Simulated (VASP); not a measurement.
# B7P (P6/mmm) in VASP: single point with PBE

Aim: the single point of B7P with PBE.

Everything below comes from runs of VASP 6.6.1. Logs are shortened: lines on timing, memory, paths and dates and some standing lists are left out, and cuts for length are marked.

### 1 The cell of the first run

The structure is hexagonal, space group P6/mmm (No. 191). Conventional cell: a = 3.669 Å, b = 3.669 Å, c = 7.409 Å, α = 90.00°, β = 90.00°, γ = 120.00°. Within 2.4 Å of B (site symmetry mmm) lie 2 P at 1.83 Å and 4 B at 1.83 Å. B (site symmetry mmm) has 6 B at 1.83 Å within 2.4 Å. Within 2.4 Å of B (site symmetry 6/mmm) lie 6 B at 1.83 Å. P (site symmetry 6/mmm) has 6 B at 1.83 Å within 2.4 Å.

### 2 Single point, PBE

INCAR reads:

```
PREC = Accurate ; ENCUT = 500
EDIFF = 1E-6 ; ISMEAR = 0
SIGMA = 0.2 ; LREAL = False
LASPH = True ; NELM = 120
ALGO = Normal ; ISIF = 2
LWAVE = False ; LCHARG = False
GGA = PE ; NBANDS = 23
GGA_COMPAT = False
```

KPOINTS reads:

```
Automatic mesh
0
Gamma
  6 6 4
```

POSCAR reads:

```
B7P
1.0
    3.6694898715      0.0000000000      0.0000000000
   -1.8347449358      3.1778714477      0.0000000000
    0.0000000000      0.0000000000      7.4090131875
B P
7 1
Direct
    0.5000000000      0.0000000000      0.0000000000
    0.0000000000      0.5000000000      0.0000000000
    0.5000000000      0.5000000000      0.0000000000
    0.5000000000      0.0000000000      0.5000000000
    0.0000000000      0.5000000000      0.5000000000
    0.5000000000      0.5000000000      0.5000000000
    1.0000000000      0.0000000000      0.5000000000
    1.0000000000      0.0000000000      0.0000000000
```

Potentials or basis: VASP PAW PBE potentials, release 64 (B, P).

On the command line:

```
$ cat potpaw_PBE.64/B/POTCAR potpaw_PBE.64/P/POTCAR > POTCAR
$ mpirun -np 1 vasp_std > vasp.out
```

OUTCAR:

```text
PREC = Accurate
   ENCUT = 500
   EDIFF = 1E-6
   ISMEAR = 0
   LREAL = False
   LASPH = True
   NELM = 120
   ISIF = 2
   GGA = PE

 ion  position               nearest neighbor table
   1  0.500  0.000  0.000-   8 1.83   8 1.83   2 1.83   2 1.83   3 1.83   3 1.83
   2  0.000  0.500  0.000-   3 1.83   3 1.83   1 1.83   1 1.83   8 1.83   8 1.83
   3  0.500  0.500  0.000-   2 1.83   2 1.83   8 1.83   8 1.83   1 1.83   1 1.83
   4  0.500  0.000  0.500-   7 1.83   7 1.83   5 1.83   5 1.83   6 1.83   6 1.83
   5  0.000  0.500  0.500-   6 1.83   6 1.83   4 1.83   4 1.83   7 1.83   7 1.83
   6  0.500  0.500  0.500-   5 1.83   5 1.83   7 1.83   7 1.83   4 1.83   4 1.83
   7  0.000  0.000  0.500-   4 1.83   4 1.83   6 1.83   6 1.83   5 1.83   5 1.83
   8  0.000  0.000  0.000-   1 1.83   1 1.83   3 1.83   3 1.83   2 1.83   2 1.83

  LATTYP: Found a hexagonal cell.
 ALAT       =     3.6694898715
 C/A-ratio  =     2.0190853353

  Lattice vectors:

 A1 = (   3.6694898715,   0.0000000000,   0.0000000000)
 A2 = (  -1.8347449358,   3.1778714477,   0.0000000000)
 A3 = (   0.0000000000,   0.0000000000,   7.4090131875)

Analysis of symmetry for initial positions (statically):
=====================================================================
 Subroutine PRICEL returns:
 Original cell was already a primitive cell.

 Routine SETGRP: Setting up the symmetry group for a
 hexagonal supercell.

 Subroutine GETGRP returns: Found 24 space group operations
 (whereof 24 operations were pure point group operations)
 out of a pool of 24 trial point group operations.

The static configuration has the point symmetry D_6h.

Analysis of symmetry for dynamics (positions and initial velocities):
=====================================================================
 Subroutine PRICEL returns:
 Original cell was already a primitive cell.

 Routine SETGRP: Setting up the symmetry group for a
 hexagonal supercell.

 Subroutine GETGRP returns: Found 24 space group operations
 (whereof 24 operations were pure point group operations)
 out of a pool of 24 trial point group operations.

The dynamic configuration has the point symmetry D_6h.

 Subroutine INISYM returns: Found 24 space group operations
 (whereof 24 operations are pure point group operations),
 and found     1 'primitive' translations

----------------------------------------------------------------------------------------

                                     Primitive cell

  volume of cell :      86.3977

  direct lattice vectors                    reciprocal lattice vectors
     3.669489872  0.000000000  0.000000000     0.272517444  0.157338020  0.000000000
    -1.834744936  3.177871448  0.000000000     0.000000000  0.314676039  0.000000000
     0.000000000  0.000000000  7.409013188     0.000000000  0.000000000  0.134970741

  length of vectors
     3.669489872  3.669489872  7.409013188     0.314676039  0.314676039  0.134970741

  position of ions in fractional coordinates (direct lattice)
     0.500000000  0.000000000  0.000000000
     1.000000000  0.500000000  0.000000000
     0.500000000  0.500000000  0.000000000
     0.500000000  0.000000000  0.500000000
     1.000000000  0.500000000  0.500000000
     0.500000000  0.500000000  0.500000000
     0.000000000  0.000000000  0.500000000
     0.000000000  0.000000000  0.000000000

  ion indices of the primitive-cell ions
   primitive index   ion index
                 1           1
                 2           2
                 3           3
                 4           4
                 5           5
                 6           6
                 7           7
                 8           8

----------------------------------------------------------------------------------------

 KPOINTS: Automatic mesh

Automatic generation of k-mesh.
 Grid dimensions read from file:
 generate k-points for:    6    6    4

 Generating k-lattice:

  Cartesian coordinates                     Fractional coordinates (reciprocal lattice)
     0.045419574  0.026223003  0.000000000     0.166666667  0.000000000  0.000000000
     0.000000000  0.052446007  0.000000000     0.000000000  0.166666667  0.000000000
     0.000000000  0.000000000  0.033742685     0.000000000  0.000000000  0.250000000

  Length of vectors
     0.052446007  0.052446007  0.033742685

  Shift w.r.t. Gamma in fractional coordinates (k-lattice)
     0.000000000  0.000000000  0.000000000

 Subroutine IBZKPT returns following result:
 ===========================================

 Found     21 irreducible k-points:

 Following reciprocal coordinates:
            Coordinates               Weight
  0.000000  0.000000  0.000000      1.000000
  0.166667  0.000000  0.000000      6.000000
  0.333333 -0.000000  0.000000      6.000000
  0.500000 -0.000000  0.000000      3.000000
  0.166667  0.166667  0.000000      6.000000
  0.333333  0.166667  0.000000     12.000000
[... 13 lines left out ...]
  0.333333  0.166667  0.500000     12.000000
  0.333333  0.333333  0.500000      2.000000
   k-points           NKPTS =     21   k-points in BZ     NKDIM =     21   number of bands    NBANDS=     23
   number of dos      NEDOS =    301   number of ions     NIONS =      8
   total plane-waves  NPLWV =  42336
   dimension x,y,z NGX =    28 NGY =   28 NGZ =   54
   dimension x,y,z NGXF=    56 NGYF=   56 NGZF=  108
   ions per type =               7   1
   NGX,Y,Z   is equivalent  to a cutoff of  12.69, 12.69, 12.12 a.u.
   NGXF,Y,Z  is equivalent  to a cutoff of  25.37, 25.37, 24.23 a.u.
 SYSTEM =  unknown system
   PREC   = accura    normal or accurate (medium, high low for compatibility)
   ISTART =      0    job   : 0-new  1-cont  2-samecut
   ICHARG =      2    charge: 1-file 2-atom 10-const
   ISPIN  =      1    spin polarized calculation?
   LNONCOLLINEAR =      F non collinear calculations
   LSORBIT =      F    spin-orbit coupling
   LASPH  =      T    aspherical Exc in radial PAW
   ENCUT  =  500.0 eV  36.75 Ry    6.06 a.u.   6.69  6.69 13.51*2*pi/ulx,y,z
   NELM   =    120;   NELMIN=  2; NELMDL= -5     # of ELM steps
   EDIFF  = 0.1E-05   stopping-criterion for ELM
   LREAL  =      F    real-space projection
   EDIFFG = 0.1E-04   stopping-criterion for IOM
   NSW    =      0    number of steps for IOM
   IBRION =     -1    ionic relax: 0-MD 1-quasi-New 2-CG
   NFREE  =      0    steps in history (QN), initial steepest desc. (CG)
   ISIF   =      2    stress and relaxation
   ISYM   =      2    0-nonsym 1-usesym 2-fastsym
   POTIM  = 0.5000    time-step for ionic-motion
   TEBEG  =    0.0;   TEEND  =   0.0 temperature during run
   PSTRESS=    0.0 pullay stress
   NELECT =      26.0000    total number of electrons
   NUPDOWN=      -1.0000    fix difference up-down
   EMIN   =  10.00;   EMAX   =-10.00  energy-range for DOS
   EFERMI =   0.00;   METHOD = LEGACY
   ISMEAR =     0;   SIGMA  =   0.20  broadening in eV -4-tet -1-fermi 0-gaus
   EFERMI_NEDOS =   21; number of points for ismear=-14 and -15
   IALGO  =     38    algorithm
   IMIX   =      4    mixing-type and parameters
     AMIX     =   0.40;   BMIX     =  1.00
     AMIX_MAG =   1.60;   BMIX_MAG =  1.00
  volume/ion in A,a.u.               =      10.80        72.88
  Fermi-wavevector in a.u.,A,eV,Ry     =   1.097064  2.073150 16.375273  1.203549
  Thomas-Fermi vector in A             =   2.233417
   LORBIT       =      0    0 simple, 1 ext, 2 COOP (PROOUT), +10 PAW based schemes
   GGA     = PE    functional components
   LHFCALC =     F    Hartree Fock is set to
   AEXX    =    0.0000 exact exchange contribution
   IVDW    =     0    specifies the selected vdW correction
   LEPSILON=     F    determine dielectric tensor
   LRPA    =     F    only Hartree local field effects (RPA)
 non-spin polarized calculation
 Gauss-broadening in eV      SIGMA  =   0.20
  energy-cutoff  :      500.00
  volume of cell :       86.40
 maximum number of plane-waves:      2248
 NGX is ok and might be reduce to    28

 number of electron      26.0000001 magnetization

 Free energy of the ion-electron system (eV)
  ---------------------------------------------------
  ext. energy  EPLUGINS =         0.00000000
  ---------------------------------------------------
  free energy    TOTEN  =       -42.46533043 eV

  energy without entropy =      -42.37309958  energy(sigma->0) =      -42.41921500

 E-fermi :   4.9582     XC(G=0):  -9.8848

 val. band max:        4.8513681035   @ k =   0.3333   0.1667   0.0000
 cond. band min:       5.0206657160   @ k =   0.1667   0.1667   0.5000
 fundamental gap:      0.1692976125
 Fermi energy:         4.9582373496

 k-point     1 :       0.0000    0.0000    0.0000
  band No.  band energies     occupation
      1     -12.4893      2.00000
      2     -10.2706      2.00000
      3      -4.0961      2.00000
      4      -4.0961      2.00000
      5      -2.7717      2.00000
      6      -2.4307      2.00000
[... 15 lines left out ...]
     22      10.4323      0.00000
     23      10.4323      0.00000

 k-point     2 :       0.1667    0.0000    0.0000
  band No.  band energies     occupation
      1     -12.2062      2.00000
      2      -9.9794      2.00000
      3      -5.2242      2.00000
      4      -4.1508      2.00000
      5      -3.6342      2.00000
      6      -2.8558      2.00000
[... 15 lines left out ...]
     22       9.9869      0.00000
     23      10.0969      0.00000

 k-point     3 :       0.3333   -0.0000    0.0000
  band No.  band energies     occupation
      1     -11.4095      2.00000
      2      -9.1117      2.00000
      3      -7.3045      2.00000
      4      -5.7676      2.00000
      5      -4.2541      2.00000
      6      -3.4402      2.00000
[... 15 lines left out ...]
     22       9.5693      0.00000
     23      10.5796      0.00000

 k-point     4 :       0.5000   -0.0000    0.0000
  band No.  band energies     occupation
      1     -10.6619      2.00000
      2      -8.5674      2.00000
      3      -7.6864      2.00000
      4      -7.6712      2.00000
      5      -4.3031      2.00000
      6      -3.6573      2.00000
[... 15 lines left out ...]
     22      10.7771      0.00000
     23      11.3986      0.00000

 k-point     5 :       0.1667    0.1667    0.0000
  band No.  band energies     occupation
      1     -11.6609      2.00000
      2      -9.3994      2.00000
      3      -6.4012      2.00000
      4      -5.3569      2.00000
      5      -4.4557      2.00000
      6      -4.4512      2.00000
[... 15 lines left out ...]
     22      10.2026      0.00000
     23      11.3028      0.00000

 k-point     6 :       0.3333    0.1667    0.0000
  band No.  band energies     occupation
      1     -10.7533      2.00000
      2      -8.2621      2.00000
      3      -7.9707      2.00000
      4      -6.5584      2.00000
      5      -6.1261      2.00000
      6      -4.8763      2.00000
[... 15 lines left out ...]
     22      11.4251      0.00000
     23      11.7212      0.00000

 k-point     7 :       0.3333    0.3333    0.0000
  band No.  band energies     occupation
      1     -10.2766      2.00000
      2      -7.7047      2.00000
      3      -7.7047      2.00000
      4      -6.8242      2.00000
      5      -6.8103      2.00000
      6      -6.8103      2.00000
[... 275 lines left out ...]
     22      10.6346      0.00000
     23      11.1297      0.00000

 k-point    18 :       0.5000   -0.0000    0.5000
  band No.  band energies     occupation
      1     -10.6598      2.00000
      2      -8.5533      2.00000
      3      -7.6965      2.00000
      4      -7.6938      2.00000
      5      -4.3007      2.00000
      6      -3.6533      2.00000
[... 15 lines left out ...]
     22      12.4074      0.00000
     23      12.4548      0.00000

 k-point    19 :       0.1667    0.1667    0.5000
  band No.  band energies     occupation
      1     -11.6565      2.00000
      2      -9.4144      2.00000
      3      -6.3999      2.00000
      4      -5.3505      2.00000
      5      -4.4620      2.00000
      6      -4.4611      2.00000
[... 15 lines left out ...]
     22      10.6879      0.00000
     23      10.8399      0.00000

 k-point    20 :       0.3333    0.1667    0.5000
  band No.  band energies     occupation
      1     -10.7505      2.00000
      2      -8.2597      2.00000
      3      -7.9803      2.00000
      4      -6.5673      2.00000
      5      -6.1243      2.00000
      6      -4.8859      2.00000
[... 15 lines left out ...]
     22      11.8959      0.00000
     23      12.0732      0.00000

 k-point    21 :       0.3333    0.3333    0.5000
  band No.  band energies     occupation
      1     -10.2751      2.00000
      2      -7.6926      2.00000
      3      -7.6926      2.00000
      4      -6.8330      2.00000
      5      -6.8296      2.00000
      6      -6.8296      2.00000
[... 15 lines left out ...]
     22      13.3831      0.00000
     23      13.3831      0.00000

------------------------ aborting loop because EDIFF is reached ----------------------------------------

  FORCE on cell =-STRESS in cart. coord.  units (eV):
  Direction    XX          YY          ZZ          XY          YZ          ZX
  --------------------------------------------------------------------------------------
  -------------------------------------------------------------------------------------
  Total       -0.1303603     -0.1303603      0.0981233      0.0000000      0.0000000      0.0000000
  in kB       -2.4174277     -2.4174277      1.8196176      0.0000000      0.0000000      0.0000000
  external PRESSURE =      -1.0050793 kB  Pullay stress =       0.0000000 kB

 VOLUME and BASIS-vectors are now :
 -----------------------------------------------------------------------------
  energy-cutoff  :      500.00
  volume of cell :       86.40
      direct lattice vectors                 reciprocal lattice vectors
     3.669489872  0.000000000  0.000000000     0.272517444  0.157338020  0.000000000
    -1.834744936  3.177871448  0.000000000     0.000000000  0.314676039  0.000000000
     0.000000000  0.000000000  7.409013188     0.000000000  0.000000000  0.134970741

 POSITION                                       TOTAL-FORCE (eV/Angst)
 -----------------------------------------------------------------------------------
      1.83474      0.00000      0.00000        -0.000000      0.000000      0.000000
     -0.91737      1.58894      0.00000        -0.000000      0.000000      0.000000
      0.91737      1.58894      0.00000        -0.000000      0.000000      0.000000
      1.83474      0.00000      3.70451         0.000000      0.000000      0.000000
     -0.91737      1.58894      3.70451         0.000000      0.000000      0.000000
      0.91737      1.58894      3.70451        -0.000000      0.000000      0.000000
      0.00000      0.00000      3.70451        -0.000000      0.000000      0.000000
      0.00000      0.00000      0.00000        -0.000000      0.000000      0.000000
 -----------------------------------------------------------------------------------
    total drift:                               -0.000000     -0.000000     -0.000000

  FREE ENERGIE OF THE ION-ELECTRON SYSTEM (eV)
  ---------------------------------------------------
  free  energy   TOTEN  =       -42.4653304304 eV

  energy  without entropy=      -42.3730995777  energy(sigma->0) =      -42.41921500
```

It took 48 s on 1 thread of Intel Xeon (Emerald Rapids), shared host; peak memory 0.2 GiB.

What came out:

| Property | Result |
| --- | --- |
| Free energy | -42.4653 eV |
| Pressure | -0.1 GPa |
| Band gap on the k mesh | zero (bands 13 and 14 overlap by 2.16 eV) |

Caveat: this functional lacks dispersion, which binds layers or chains, so the pressure and a relaxed spacing across them are unreliable.

The gap in the log of VASP goes by the Fermi energy; the results here count the filled bands.